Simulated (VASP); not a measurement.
# SnPbO2 (P4mm) in VASP: single point with PBE

Aim: the single point of SnPbO2 with PBE.

Program: VASP 6.6.1. These are calculated values, not measurements. Logs are shortened: lines on timing, memory, paths and dates and some standing lists are left out, and cuts for length are marked.

### Step 1. The cell of the first run

Symmetry: P4mm, No. 99, tetragonal system. Conventional cell: a = 3.868 Å, b = 3.868 Å, c = 4.898 Å, α = 90.00°, β = 90.00°, γ = 90.00°. Within 3.1 Å of Pb (site symmetry 4mm) lie 4 O at 2.34 Å. Within 2.9 Å of Sn (site symmetry 4mm) lie 4 O at 2.19 Å. O (site symmetry 2mm) has 2 Sn at 2.19 Å and 2 Pb at 2.34 Å and 4 O at 2.74 Å within 2.9 Å.

### Step 2. Single point, PBE, non-collinear spin, zero start, spin-orbit coupling

INCAR reads:

```
ALGO     = Normal         # electronic algorithm
EDIFF    = 1E-7           # SCF threshold, eV
ENCUT    = 520            # plane-wave cutoff, eV
GGA      = PE             # functional
GGA_COMPAT= F            
ISIF     = 2              # what is computed and relaxed
ISMEAR   = -1             # smearing method
LASPH    = T              # aspherical terms in the spheres
LCHARG   = T              # write CHGCAR
LNONCOLLINEAR= T              # non-collinear magnetism
LORBIT   = 11             # projections on sites
LORBMOM  = T            
LREAL    = F              # projectors in reciprocal space
LSORBIT  = T              # spin-orbit coupling
LVHAR    = T            
LWAVE    = F              # write WAVECAR
MAGMOM   = 0 0 0 0 0 0 0 0 0 0 0 0 # initial moments
NBANDS   = 54             # bands
NELM     = 150            # most SCF steps
PREC     = Accurate       # precision mode
SIGMA    = 0.02           # smearing width, eV
```

KPOINTS reads:

```
k-points
0
Gamma
  6 6 6
```

POSCAR reads:

```
SnPbO2
1.0
    3.8682734985      0.0000000000      0.0000000000
    0.0000000000      3.8682734985      0.0000000000
    0.0000000000      0.0000000000      4.8975259038
Pb Sn O
1 1 2
Direct
    0.0000000000      0.0000000000      0.2543065904
    0.5000000000      0.5000000000      0.7752054720
    0.5000000000      0.0000000000     -0.0147560312
    0.0000000000      0.5000000000     -0.0147560312
```

Potentials or basis: VASP PAW PBE potentials, release 64 (Pb_d, Sn_d, O).

On the command line:

```bash
cat potpaw_PBE.64/Pb_d/POTCAR potpaw_PBE.64/Sn_d/POTCAR potpaw_PBE.64/O/POTCAR > POTCAR
mpirun -np 1 vasp_ncl > vasp.out
```

OUTCAR:

```text
EDIFF = 1E-7
   ENCUT = 520
   GGA = PE
   ISIF = 2
   ISMEAR = -1
   LASPH = T
   LNONCOLLINEAR = T
   LORBIT = 11
   LREAL = F
   LSORBIT = T
   NELM = 150
   PREC = Accurate

 ion  position               nearest neighbor table
   1  0.000  0.000  0.254-   3 2.34   4 2.34   4 2.34   3 2.34   2 3.60   2 3.60   2 3.60   2 3.60
                             2 3.74   2 3.74   2 3.74   2 3.74
   2  0.500  0.500  0.775-   3 2.19   4 2.19   3 2.19   4 2.19   1 3.60   1 3.60   1 3.60   1 3.60
                             1 3.74   1 3.74   1 3.74   1 3.74
   3  0.500  0.000  0.985-   2 2.19   2 2.19   1 2.34   1 2.34
   4  0.000  0.500  0.985-   2 2.19   2 2.19   1 2.34   1 2.34

  LATTYP: Found a simple tetragonal cell.
 ALAT       =     3.8682734985
 C/A-ratio  =     1.2660753966

  Lattice vectors:

 A1 = (   3.8682734985,   0.0000000000,   0.0000000000)
 A2 = (   0.0000000000,   3.8682734985,   0.0000000000)
 A3 = (   0.0000000000,   0.0000000000,   4.8975259038)

Analysis of symmetry for initial positions (statically):
=====================================================================
 Subroutine PRICEL returns:
 Original cell was already a primitive cell.

 Routine SETGRP: Setting up the symmetry group for a
 simple tetragonal supercell.

 Subroutine GETGRP returns: Found  8 space group operations
 (whereof  8 operations were pure point group operations)
 out of a pool of 16 trial point group operations.

The static configuration has the point symmetry C_4v.

Analysis of symmetry for dynamics (positions and initial velocities):
=====================================================================
 Subroutine PRICEL returns:
 Original cell was already a primitive cell.

 Routine SETGRP: Setting up the symmetry group for a
 simple tetragonal supercell.

 Subroutine GETGRP returns: Found  8 space group operations
 (whereof  8 operations were pure point group operations)
 out of a pool of 16 trial point group operations.

The dynamic configuration has the point symmetry C_4v.

Analysis of structural, dynamic, and magnetic symmetry:
=====================================================================
 Subroutine PRICEL returns:
 Original cell was already a primitive cell.

 Routine SETGRP: Setting up the symmetry group for a
 simple tetragonal supercell.

[... 1515 lines left out ...]
      1.93414      0.00000      4.82526         0.000000      0.000000      0.081182
      0.00000      1.93414      4.82526        -0.000000      0.000000      0.081182
 -----------------------------------------------------------------------------------
    total drift:                                0.000000      0.000000      0.000735

  FREE ENERGIE OF THE ION-ELECTRON SYSTEM (eV)
  ---------------------------------------------------
  free  energy   TOTEN  =       -22.4854213027 eV

  energy  without entropy=      -22.4854207933  energy(sigma->0) =      -22.48542105

 orbital moment (x)

 # of ion     p       d       tot
 ----------------------------------------
  1         0.000   0.000   0.000
  2        -0.000   0.000  -0.000
  3        -0.000   0.000  -0.000
  4        -0.000   0.000  -0.000
 ----------------------------------------
           -0.000   0.000  -0.000

 orbital moment (y)

 # of ion     p       d       tot
 ----------------------------------------
  1        -0.000  -0.000  -0.000
  2         0.000  -0.000  -0.000
  3        -0.000   0.000  -0.000
  4         0.000   0.000   0.000
 ----------------------------------------
            0.000  -0.000  -0.000

 orbital moment (z)

 # of ion     p       d       tot
 ----------------------------------------
  1         0.000   0.000   0.000
  2         0.000   0.000   0.000
  3         0.000   0.000   0.000
  4         0.000   0.000   0.000
 ----------------------------------------
            0.000   0.000   0.000

 Spin-Orbit-Coupling matrix elements

 Ion:    1  E_soc:     -0.7598309
 l=   1
     0.0000000    -0.0634626    -0.0540605
    -0.0634626     0.0000000    -0.0634626
    -0.0540605    -0.0634626     0.0000000
 l=   2
     0.0000000    -0.0133335     0.0000000    -0.0133335    -0.0528128
    -0.0133335     0.0000000    -0.0401222    -0.0129489    -0.0131283
     0.0000000    -0.0401222     0.0000000    -0.0401222     0.0000000
    -0.0133335    -0.0129489    -0.0401222     0.0000000    -0.0131283
    -0.0528128    -0.0131283     0.0000000    -0.0131283     0.0000000
 l=   3
     0.0000000     0.0000000     0.0000000     0.0000000     0.0000000     0.0000000     0.0000000
     0.0000000     0.0000000     0.0000000     0.0000000     0.0000000     0.0000000     0.0000000
     0.0000000     0.0000000     0.0000000     0.0000000     0.0000000     0.0000000     0.0000000
     0.0000000     0.0000000     0.0000000     0.0000000     0.0000000     0.0000000     0.0000000
[... 49 lines left out ...]
 l=   2
     0.0000000     0.0000000     0.0000000     0.0000000     0.0000000
     0.0000000     0.0000000     0.0000000     0.0000000     0.0000000
     0.0000000     0.0000000     0.0000000     0.0000000     0.0000000
     0.0000000     0.0000000     0.0000000     0.0000000     0.0000000
     0.0000000     0.0000000     0.0000000     0.0000000     0.0000000
 l=   3
     0.0000000     0.0000000     0.0000000     0.0000000     0.0000000     0.0000000     0.0000000
     0.0000000     0.0000000     0.0000000     0.0000000     0.0000000     0.0000000     0.0000000
     0.0000000     0.0000000     0.0000000     0.0000000     0.0000000     0.0000000     0.0000000
     0.0000000     0.0000000     0.0000000     0.0000000     0.0000000     0.0000000     0.0000000
     0.0000000     0.0000000     0.0000000     0.0000000     0.0000000     0.0000000     0.0000000
     0.0000000     0.0000000     0.0000000     0.0000000     0.0000000     0.0000000     0.0000000
     0.0000000     0.0000000     0.0000000     0.0000000     0.0000000     0.0000000     0.0000000

 total charge

# of ion       s       p       d       tot
------------------------------------------
    1        1.401   0.608   9.880  11.888
    2        1.208   0.855  10.095  12.158
    3        1.578   3.422   0.000   5.001
    4        1.578   3.422   0.000   5.001
--------------------------------------------------
tot          5.765   8.307  19.975  34.047

 magnetization (x)

# of ion       s       p       d       tot
------------------------------------------
    1        0.000   0.000   0.000   0.000
    2        0.000   0.000   0.000   0.000
    3        0.000   0.000   0.000   0.000
    4        0.000   0.000   0.000   0.000
--------------------------------------------------
tot          0.000   0.000   0.000   0.000

 magnetization (y)

# of ion       s       p       d       tot
------------------------------------------
    1        0.000   0.000   0.000   0.000
    2       -0.000   0.000  -0.000  -0.000
    3        0.000   0.000   0.000   0.000
    4        0.000   0.000   0.000   0.000
--------------------------------------------------
tot          0.000   0.000  -0.000  -0.000

 magnetization (z)

# of ion       s       p       d       tot
------------------------------------------
    1        0.000  -0.000   0.000  -0.000
    2        0.000  -0.000  -0.000  -0.000
    3       -0.000   0.000   0.000  -0.000
    4       -0.000   0.000   0.000  -0.000
--------------------------------------------------
tot         -0.000  -0.000   0.000  -0.000
```

It used 570 s of CPU time on 1 thread of Intel Xeon 8481C, on a shared host.

What came out:

- Free energy: -22.4854 eV
- Pressure: 5.0 GPa
- Largest force: 0.579 eV/Å
- Net moment: 0.00 μB per cell
- Valence electrons inside the program's atomic spheres: Pb 11.89; Sn 12.16; O 5.00

Forces in eV/Å, atoms in the order of the input:
```
Pb   0.000  0.000  0.417
Sn   0.000  0.000 -0.579
O    0.000  0.000  0.081
O    0.000  0.000  0.081
```

Moments on the atoms (μB; x, y, z):
```
Pb  0.00 0.00 0.00
Sn  0.00 0.00 0.00
O   0.00 0.00 0.00
O   0.00 0.00 0.00
```

Caveat: the cell stands under pressure.
